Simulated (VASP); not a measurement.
Here is a VASP 6.6.1 calculation.

INCAR

```
  PREC = Accurate
  ENCUT = 520
  EDIFF = 1E-6
  ISMEAR = 0
  SIGMA = 0.02
  LREAL = Auto
  LASPH = T
  NELM = 60
  ALGO = Normal
  ISIF = 2
  LWAVE = F
  LCHARG = F
  GGA = PE
  NELECT = 210.0
  NBANDS = 138
  LUSENCCL = F
```

The input KPOINTS:

```
regular mesh
0
Gamma
  2 2 2
```

POSCAR

```
Si
1.0
    8.2051406440      0.0000000000      8.2051406440
    8.2051406440      8.2051406440      0.0000000000
    0.0000000000      8.2051406440      8.2051406440
Si
53
Direct
    0.2243779333      0.2243778114      0.2243779333
    0.2479694850      0.5781981938      0.2479696069
    0.2506342779      0.9257724919      0.2506342779
    0.5781981938      0.2479694850      0.2479696069
    0.5812530470      0.5812531688      0.2502058269
    0.5841630519      0.9170539941      0.2490733662
    0.9257724309      0.2506342169      0.2506343388
    0.9170539941      0.5841630519      0.2490733662
    0.9185414763      0.9185415981      0.2504124048
    0.2479695460      0.2479695460      0.5781982547
    0.2502058269      0.5812531688      0.5812530470
    0.2490733052      0.9170540551      0.5841631129
    0.5812531688      0.2502058269      0.5812530470
    0.5830453989      0.5830453989      0.5830453989
    0.5832837861      0.9161365815      0.5832837861
    0.9170539941      0.2490733662      0.5841630519
    0.9161365205      0.5832838470      0.5832838470
    0.9169527162      0.9169527162      0.5843405016
    0.2506342779      0.2506342779      0.9257723700
    0.2490733052      0.5841631129      0.9170539332
    0.2504124048      0.9185415981      0.9185414763
    0.5841631129      0.2490733052      0.9170539332
    0.5832838470      0.5832838470      0.9161365205
    0.5843405626      0.9169527771      0.9169526552
    0.9185415372      0.2504123438      0.9185415372
    0.9169527162      0.5843405016      0.9169527162
    0.9174765341      0.9174765341      0.9174764122
    0.1669101798      0.4834104218      0.1669101798
    0.1687644442      0.8356670894      0.1687644442
    0.4834104218      0.1669101798      0.1669101798
    0.4980521575      0.4980521575      0.1666528411
    0.5004246945      0.8338995389      0.1668025034
    0.8356671503      0.1687645051      0.1687643832
    0.8338995999      0.5004245117      0.1668025643
    0.8350533888      0.8350533888      0.1675868288
    0.1669101798      0.1669101798      0.4834105437
    0.1666528411      0.4980521575      0.4980521575
    0.1668025034      0.8338995389      0.5004246945
    0.4980521575      0.1666528411      0.4980521575
    0.4995880239      0.4995879020      0.4995880239
    0.4997887517      0.8332398306      0.4997887517
    0.8338994780      0.1668025643      0.5004246336
    0.8332398915      0.4997886908      0.4997888126
    0.8336789455      0.8336789455      0.5008632001
    0.1687644442      0.1687644442      0.8356672113
    0.1668025643      0.5004245117      0.8338995999
    0.1675868288      0.8350533888      0.8350533888
    0.5004246336      0.1668025643      0.8338994780
    0.4997888126      0.4997886908      0.8332398915
    0.5008632001      0.8336789455      0.8336789455
    0.8350533278      0.1675868897      0.8350533278
    0.8336789455      0.5008630782      0.8336789455
    0.8339816826      0.8339816826      0.8339816826
```

Potentials or basis: VASP PAW PBE potentials, release 64 (Si).

Command:

```console
$ cat potpaw_PBE.64/Si/POTCAR > POTCAR
$ mpirun -np 1 vasp_std > vasp.out
```

**Question.** Estimate the largest force.

**Answer.** 0.609 eV/Å.

Forces on the atoms (eV/Å):
```
Si   0.352  0.352  0.352
Si  -0.011 -0.011 -0.016
Si  -0.078 -0.078  0.000
Si  -0.011 -0.016 -0.011
Si   0.001  0.003  0.003
Si   0.016 -0.007 -0.006
Si  -0.078  0.000 -0.078
Si   0.016 -0.006 -0.007
Si  -0.007 -0.019 -0.019
Si  -0.016 -0.011 -0.011
Si   0.003  0.001  0.003
Si  -0.007  0.016 -0.006
Si   0.003  0.003  0.001
Si  -0.009 -0.009 -0.009
Si   0.003  0.003 -0.011
Si  -0.007 -0.006  0.016
Si   0.003 -0.011  0.003
Si   0.002  0.005  0.005
Si   0.000 -0.078 -0.078
Si  -0.006  0.016 -0.007
Si  -0.019 -0.007 -0.019
Si  -0.006 -0.007  0.016
Si  -0.011  0.003  0.003
Si   0.005  0.002  0.005
Si  -0.019 -0.019 -0.007
Si   0.005  0.005  0.002
Si  -0.002 -0.002 -0.002
Si   0.006  0.006  0.010
Si  -0.035 -0.035 -0.007
Si   0.006  0.010  0.006
Si  -0.008  0.003  0.003
Si  -0.004 -0.005  0.000
Si  -0.035 -0.007 -0.035
Si  -0.004  0.000 -0.005
Si  -0.017  0.000  0.000
Si   0.010  0.006  0.006
Si   0.003 -0.008  0.003
Si  -0.005 -0.004  0.000
Si   0.003  0.003 -0.008
Si   0.001  0.001  0.001
Si  -0.001 -0.001 -0.011
Si  -0.005  0.000 -0.004
Si  -0.001 -0.011 -0.001
Si   0.005 -0.011 -0.011
Si  -0.007 -0.035 -0.035
Si   0.000 -0.004 -0.005
Si   0.000 -0.017  0.000
Si   0.000 -0.005 -0.004
Si  -0.011 -0.001 -0.001
Si  -0.011  0.005 -0.011
Si   0.000  0.000 -0.017
Si  -0.011 -0.011  0.005
Si   0.001  0.001  0.001
```

Caveat: the cell carries a net charge on a neutralising background, which shifts energy and pressure.

Cost: the PBE single point behind this (53 atoms in its input) took 76 s of wall time on one NVIDIA H100 GPU, with one MPI rank of Intel Xeon Platinum 8481C (Sapphire Rapids). The host and GPU were shared, so the time is rough.
